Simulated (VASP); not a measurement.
# Ir3Cl (Pm-3m) in VASP: further runs

Runs on Ir3Cl. Level: PBE. Tasks: relaxation of cell and atoms, single point.

Program: VASP 6.6.1. These are calculated values, not measurements. Logs are shortened: lines on timing, memory, paths and dates and some standing lists are left out, and cuts for length are marked.

### Step 1. The cell of the first run

Symmetry: Pm-3m, No. 221, cubic system. Conventional cell: a = 4.013 Å, b = 4.013 Å, c = 4.013 Å, α = 90.00°, β = 90.00°, γ = 90.00°. Ir (site symmetry 4/mmm) has 8 Ir at 2.84 Å and 4 Cl at 2.84 Å within 3.7 Å. Cl (site symmetry m-3m) has 12 Ir at 2.84 Å within 3.7 Å.

### Step 2. Relaxation of cell and atoms, PBE

File INCAR:

```
ALGO = Normal
EDIFF = 1E-7
EDIFFG = -0.04
ENCUT = 500
GGA = PE
GGA_COMPAT = False
IBRION = 2
ISIF = 3
ISMEAR = 0
LASPH = True
LCHARG = False
LREAL = False
LWAVE = False
NELM = 120
NELMIN = 4
NSW = 90
PREC = Accurate
SIGMA = 0.1
```

File KPOINTS:

```
k-points
0
Gamma
  4 4 4
```

File POSCAR:

```
Ir3Cl
1.0
    4.0133443630      0.0000000000      0.0000000000
    0.0000000000      4.0133443630      0.0000000000
    0.0000000000      0.0000000000      4.0133443630
Ir Cl
3 1
Direct
    0.0000000000      0.5000000000      0.5000000000
    0.5000000000      0.0000000000      0.5000000000
    0.5000000000      0.5000000000      0.0000000000
    0.0000000000      0.0000000000      0.0000000000
```

Potentials or basis: VASP PAW PBE potentials, release 64 (Ir, Cl).

Launch:

```sh
> cat potpaw_PBE.64/Ir/POTCAR potpaw_PBE.64/Cl/POTCAR > POTCAR
> mpirun -np 1 vasp_std > vasp.out
```

OUTCAR:

```text
EDIFF = 1E-7
   EDIFFG = -0.04
   ENCUT = 500
   GGA = PE
   IBRION = 2
   ISIF = 3
   ISMEAR = 0
   LASPH = True
   LREAL = False
   NELM = 120
   NELMIN = 4
   NSW = 90
   PREC = Accurate

 ion  position               nearest neighbor table
   1  0.000  0.500  0.500-   2 2.84   3 2.84   4 2.84   3 2.84   4 2.84   2 2.84   4 2.84   4 2.84
                             2 2.84   3 2.84   3 2.84   2 2.84
   2  0.500  0.000  0.500-   1 2.84   3 2.84   4 2.84   3 2.84   4 2.84   1 2.84   3 2.84   3 2.84
                             1 2.84   4 2.84   4 2.84   1 2.84
   3  0.500  0.500  0.000-   1 2.84   2 2.84   4 2.84   1 2.84   2 2.84   2 2.84   4 2.84   2 2.84
                             1 2.84   4 2.84   1 2.84   4 2.84
   4  0.000  0.000  0.000-   1 2.84   2 2.84   3 2.84   1 2.84   2 2.84   1 2.84   3 2.84   1 2.84
                             2 2.84   3 2.84   2 2.84   3 2.84

  LATTYP: Found a simple cubic cell.
 ALAT       =     4.0133443630

  Lattice vectors:

 A1 = (   4.0133443630,   0.0000000000,   0.0000000000)
 A2 = (   0.0000000000,   4.0133443630,   0.0000000000)
 A3 = (   0.0000000000,   0.0000000000,   4.0133443630)

Analysis of symmetry for initial positions (statically):
=====================================================================
 Subroutine PRICEL returns:
 Original cell was already a primitive cell.

 Routine SETGRP: Setting up the symmetry group for a
 simple cubic supercell.

 Subroutine GETGRP returns: Found 48 space group operations
 (whereof 48 operations were pure point group operations)
 out of a pool of 48 trial point group operations.

The static configuration has the point symmetry O_h .

Analysis of symmetry for dynamics (positions and initial velocities):
=====================================================================
 Subroutine PRICEL returns:
 Original cell was already a primitive cell.

 Routine SETGRP: Setting up the symmetry group for a
 simple cubic supercell.

 Subroutine GETGRP returns: Found 48 space group operations
 (whereof 48 operations were pure point group operations)
 out of a pool of 48 trial point group operations.

The dynamic configuration has the point symmetry O_h .

 Subroutine INISYM returns: Found 48 space group operations
 (whereof 48 operations are pure point group operations),
 and found     1 'primitive' translations

----------------------------------------------------------------------------------------

                                     Primitive cell

  volume of cell :      64.6427

  direct lattice vectors                    reciprocal lattice vectors
     4.013344363  0.000000000  0.000000000     0.249168750  0.000000000  0.000000000
     0.000000000  4.013344363  0.000000000     0.000000000  0.249168750  0.000000000
     0.000000000  0.000000000  4.013344363     0.000000000  0.000000000  0.249168750

  length of vectors
     4.013344363  4.013344363  4.013344363     0.249168750  0.249168750  0.249168750

  position of ions in fractional coordinates (direct lattice)
     0.000000000  0.500000000  0.500000000
     0.500000000  0.000000000  0.500000000
     0.500000000  0.500000000  0.000000000
     0.000000000  0.000000000  0.000000000

  ion indices of the primitive-cell ions
   primitive index   ion index
                 1           1
                 2           2
                 3           3
                 4           4

----------------------------------------------------------------------------------------

 KPOINTS: k-points

Automatic generation of k-mesh.
 Grid dimensions read from file:
 generate k-points for:    4    4    4

 Generating k-lattice:

  Cartesian coordinates                     Fractional coordinates (reciprocal lattice)
     0.062292188  0.000000000  0.000000000     0.250000000  0.000000000  0.000000000
     0.000000000  0.062292188  0.000000000     0.000000000  0.250000000  0.000000000
     0.000000000  0.000000000  0.062292188     0.000000000  0.000000000  0.250000000

  Length of vectors
     0.062292188  0.062292188  0.062292188

  Shift w.r.t. Gamma in fractional coordinates (k-lattice)
     0.000000000  0.000000000  0.000000000

 Subroutine IBZKPT returns following result:
 ===========================================

 Found     10 irreducible k-points:

 Following reciprocal coordinates:
            Coordinates               Weight
  0.000000  0.000000  0.000000      1.000000
  0.250000  0.000000  0.000000      6.000000
  0.500000  0.000000  0.000000      3.000000
  0.250000  0.250000  0.000000     12.000000
  0.500000  0.250000  0.000000     12.000000
  0.500000  0.500000  0.000000      3.000000
  0.250000  0.250000  0.250000      8.000000
  0.500000  0.250000  0.250000     12.000000
  0.500000  0.500000  0.250000      6.000000
  0.500000  0.500000  0.500000      1.000000
   k-points           NKPTS =     10   k-points in BZ     NKDIM =     10   number of bands    NBANDS=     21
   number of dos      NEDOS =    301   number of ions     NIONS =      4
   total plane-waves  NPLWV =  27000
   dimension x,y,z NGX =    30 NGY =   30 NGZ =   30
   dimension x,y,z NGXF=    60 NGYF=   60 NGZF=   60
   ions per type =               3   1
   NGX,Y,Z   is equivalent  to a cutoff of  12.43, 12.43, 12.43 a.u.
   NGXF,Y,Z  is equivalent  to a cutoff of  24.85, 24.85, 24.85 a.u.
 SYSTEM =  unknown system
   PREC   = accura    normal or accurate (medium, high low for compatibility)
   ISTART =      0    job   : 0-new  1-cont  2-samecut
   ICHARG =      2    charge: 1-file 2-atom 10-const
   ISPIN  =      1    spin polarized calculation?
   LNONCOLLINEAR =      F non collinear calculations
   LSORBIT =      F    spin-orbit coupling
   LASPH  =      T    aspherical Exc in radial PAW
   ENCUT  =  500.0 eV  36.75 Ry    6.06 a.u.   7.32  7.32  7.32*2*pi/ulx,y,z
   NELM   =    120;   NELMIN=  4; NELMDL= -5     # of ELM steps
   EDIFF  = 0.1E-06   stopping-criterion for ELM
   LREAL  =      F    real-space projection
   EDIFFG = -.4E-01   stopping-criterion for IOM
   NSW    =     90    number of steps for IOM
   IBRION =      2    ionic relax: 0-MD 1-quasi-New 2-CG
   NFREE  =      1    steps in history (QN), initial steepest desc. (CG)
   ISIF   =      3    stress and relaxation
   ISYM   =      2    0-nonsym 1-usesym 2-fastsym
   POTIM  = 0.5000    time-step for ionic-motion
   TEBEG  =    0.0;   TEEND  =   0.0 temperature during run
   PSTRESS=    0.0 pullay stress
   NELECT =      34.0000    total number of electrons
   NUPDOWN=      -1.0000    fix difference up-down
   EMIN   =  10.00;   EMAX   =-10.00  energy-range for DOS
   EFERMI =   0.00;   METHOD = LEGACY
   ISMEAR =     0;   SIGMA  =   0.10  broadening in eV -4-tet -1-fermi 0-gaus
   EFERMI_NEDOS =   21; number of points for ismear=-14 and -15
   IALGO  =     38    algorithm
   IMIX   =      4    mixing-type and parameters
     AMIX     =   0.40;   BMIX     =  1.00
     AMIX_MAG =   1.60;   BMIX_MAG =  1.00
  volume/ion in A,a.u.               =      16.16       109.06
  Fermi-wavevector in a.u.,A,eV,Ry     =   1.321482  2.497240 23.760067  1.746316
  Thomas-Fermi vector in A             =   2.451233
   LORBIT       =      0    0 simple, 1 ext, 2 COOP (PROOUT), +10 PAW based schemes
   GGA     = PE    functional components
   LHFCALC =     F    Hartree Fock is set to
   AEXX    =    0.0000 exact exchange contribution
   IVDW    =     0    specifies the selected vdW correction
   LEPSILON=     F    determine dielectric tensor
   LRPA    =     F    only Hartree local field effects (RPA)
 conjugate gradient relaxation of ions
 non-spin polarized calculation
 Gauss-broadening in eV      SIGMA  =   0.10
  energy-cutoff  :      500.00
  volume of cell :       64.64
 maximum number of plane-waves:      1666
 NGX is ok and might be reduce to    30

--------------------------------------- Ionic step        1  -------------------------------------------

 number of electron      34.0000006 magnetization

 Free energy of the ion-electron system (eV)
  ---------------------------------------------------
  ext. energy  EPLUGINS =         0.00000000
  ---------------------------------------------------
  free energy    TOTEN  =       -23.03126755 eV

  energy without entropy =      -22.98483819  energy(sigma->0) =      -23.00805287

------------------------ aborting loop because EDIFF is reached ----------------------------------------

  FORCE on cell =-STRESS in cart. coord.  units (eV):
  Direction    XX          YY          ZZ          XY          YZ          ZX
  --------------------------------------------------------------------------------------
  -------------------------------------------------------------------------------------
  Total       -4.1519936     -4.1519936     -4.1519936      0.0000000     -0.0000000     -0.0000000
  in kB     -102.9077268   -102.9077268   -102.9077268      0.0000000     -0.0000000     -0.0000000
  external PRESSURE =    -102.9077268 kB  Pullay stress =       0.0000000 kB

 VOLUME and BASIS-vectors are now :
 -----------------------------------------------------------------------------
  energy-cutoff  :      500.00
  volume of cell :       64.64
      direct lattice vectors                 reciprocal lattice vectors
     4.013344363  0.000000000  0.000000000     0.249168750  0.000000000  0.000000000
     0.000000000  4.013344363  0.000000000     0.000000000  0.249168750  0.000000000
     0.000000000  0.000000000  4.013344363     0.000000000  0.000000000  0.249168750

 POSITION                                       TOTAL-FORCE (eV/Angst)
 -----------------------------------------------------------------------------------
      0.00000      2.00667      2.00667         0.000000      0.000000      0.000000
      2.00667      0.00000      2.00667         0.000000      0.000000      0.000000
      2.00667      2.00667      0.00000         0.000000      0.000000      0.000000
      0.00000      0.00000      0.00000         0.000000      0.000000      0.000000
 -----------------------------------------------------------------------------------
    total drift:                                0.000000      0.000000     -0.000000

  FREE ENERGIE OF THE ION-ELECTRON SYSTEM (eV)
  ---------------------------------------------------
  free  energy   TOTEN  =       -23.0312675513 eV

  energy  without entropy=      -22.9848381925  energy(sigma->0) =      -23.00805287

--------------------------------------- Ionic step        2  -------------------------------------------

 number of electron      34.0000009 magnetization

 E-fermi :  10.3600     XC(G=0): -13.5461

 val. band max:       10.3397331137   @ k =   0.5000   0.2500   0.2500
 cond. band min:      10.3850719582   @ k =   0.5000   0.2500   0.2500
 fundamental gap:      0.0453388446
 Fermi energy:        10.3600021774

 k-point     1 :       0.0000    0.0000    0.0000
  band No.  band energies     occupation
      1      -8.5721      2.00000
      2       1.6338      2.00000
      3       3.9038      2.00000
      4       3.9038      2.00000
      5       3.9038      2.00000
      6       4.2265      2.00000
[... 13 lines left out ...]
     20      12.4667      0.00000
     21      16.2177      0.00000
[... 236 lines left out ...]
 POSITION                                       TOTAL-FORCE (eV/Angst)
 -----------------------------------------------------------------------------------
     -0.00000      1.90619      1.90619         0.000000     -0.000000      0.000000
      1.90619      0.00000      1.90619        -0.000000      0.000000      0.000000
      1.90619      1.90619     -0.00000        -0.000000     -0.000000      0.000000
      0.00000      0.00000      0.00000        -0.000000      0.000000      0.000000
 -----------------------------------------------------------------------------------
    total drift:                                0.000000      0.000000     -0.000000

  FREE ENERGIE OF THE ION-ELECTRON SYSTEM (eV)
  ---------------------------------------------------
  free  energy   TOTEN  =       -22.7437298363 eV

  energy  without entropy=      -22.6997087796  energy(sigma->0) =      -22.72171931

--------------------------------------- Ionic step        3  -------------------------------------------

 number of electron      33.9999994 magnetization

 Free energy of the ion-electron system (eV)
  ---------------------------------------------------
  ext. energy  EPLUGINS =         0.00000000
  ---------------------------------------------------
  free energy    TOTEN  =       -23.15474862 eV

  energy without entropy =      -23.11000789  energy(sigma->0) =      -23.13237825

 E-fermi :   8.7347     XC(G=0): -12.9768

 val. band max:        8.7304181448   @ k =   0.5000   0.2500   0.2500
 cond. band min:       8.7384559915   @ k =   0.5000   0.2500   0.2500
 fundamental gap:      0.0080378468
 Fermi energy:         8.7347012291

 k-point     1 :       0.0000    0.0000    0.0000
  band No.  band energies     occupation
      1      -9.3395      2.00000
      2       0.9216      2.00000
      3       2.9126      2.00000
      4       2.9126      2.00000
      5       2.9126      2.00000
      6       3.5067      2.00000
[... 13 lines left out ...]
     20      10.5288      0.00000
     21      14.2425      0.00000
[... 236 lines left out ...]
 POSITION                                       TOTAL-FORCE (eV/Angst)
 -----------------------------------------------------------------------------------
     -0.00000      1.96962      1.96962         0.000000      0.000000      0.000000
      1.96962      0.00000      1.96962        -0.000000      0.000000      0.000000
      1.96962      1.96962     -0.00000        -0.000000     -0.000000      0.000000
      0.00000      0.00000      0.00000        -0.000000     -0.000000      0.000000
 -----------------------------------------------------------------------------------
    total drift:                                0.000000      0.000000     -0.000000

  FREE ENERGIE OF THE ION-ELECTRON SYSTEM (eV)
  ---------------------------------------------------
  free  energy   TOTEN  =       -23.1547486194 eV

  energy  without entropy=      -23.1100078896  energy(sigma->0) =      -23.13237825

 reached required accuracy - stopping structural energy minimisation
```

Wall time 43 s (1 thread of Intel Xeon (Emerald Rapids), shared host); peak memory 0.18 GiB.

What came out:

| Property | Result |
| --- | --- |
| Free energy | -23.1547 eV |
| Relaxed volume | 15.28 Å³/atom |
| Relaxed cell | a = 3.939 Å, b = 3.939 Å, c = 3.939 Å, α = 90.00°, β = 90.00°, γ = 90.00° |
| Space group after relaxing (to 0.1 Å) | Pm-3m (No. 221) |
| Energy gained by relaxing | 30.9 meV/atom |
| Ionic steps | 3 |
| Pressure after relaxing | -0.3 GPa |
| Band gap on the k mesh | zero (bands 17 and 18 overlap by 1.29 eV) |

Step by step:
```csv
step,energy change (eV),largest force (eV/Å),pressure (GPa),volume (Å³)
1,0.0000,0.0000,-10.29,64.64
2,0.2875,0.0000,25.90,55.41
3,-0.1235,0.0000,-0.33,61.13
```

Final structure:
```
Ir Cl
1.0
     3.93923    0.00000    0.00000
     0.00000    3.93923    0.00000
     0.00000    0.00000    3.93923
Ir Cl
3 1
Direct
  0.00000 0.50000 0.50000
  0.50000 0.00000 0.50000
  0.50000 0.50000 0.00000
  0.00000 0.00000 0.00000
```

Caveat: the k points lie up to 0.40 Å⁻¹ apart in the final cell, too coarse for converged energies and pressures of a metal; spin-orbit coupling is left out, which moves the levels of the heavy elements.

[end of part 1 of 2]
